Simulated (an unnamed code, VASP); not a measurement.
MgO in VASP and in the unnamed code

```
Mg O
1.0
     0.00000    2.10217    2.06012
     2.10217    0.00000    2.06012
     2.10217    2.10217    0.00000
Mg O
1 1
Direct
  0.00000 0.00000 0.00000
  0.50000 0.50000 0.50000
```

Change from the starting cell: uniaxial_z strain -2.0%.

Alike in both runs: task single point; functional r2SCAN; k mesh 10 × 10 × 10; no spin polarisation.

|  | VASP | unnamed code |
| --- | --- | --- |
| version | VASP 6.6.1 | unnamed code |
| potentials or method | VASP PAW PBE potentials, release 64 (Mg_sv, O) | plane waves, PAW |
| plane-wave cutoff (eV) | 920 | 500 |
| occupations | gaussian, width 0.01 eV | fixed |
| valence electrons in the cell | 16 | 16 |

|  | VASP | unnamed code | unnamed code less VASP |
| --- | --- | --- | --- |
| gap on the k mesh at the Fermi level (eV) | 5.89 | 5.88 | -0.016 |
| pressure (GPa) | 4.2 | 3.7 | -0.50 |
| traceless stress, the component that is largest in VASP (GPa) | 3.57 | 3.38 | -0.186 |

VASP's potentials were made for PBE, not for r2SCAN.

How long it took:

- unnamed code: 1.4 s of wall time on 2 threads of an AMD EPYC 7R13 (Zen 3), started by `dft run input.yaml --threads 2 --pin off --max-ram 29491MiB --backend cpu --events-out ev --progress --plain --runs-dir out`.

Each run was timed once on a host shared with other jobs, which can slow it. A time includes anything else that the run computed. The unnamed code was a development build. These times show the scale of the cost.
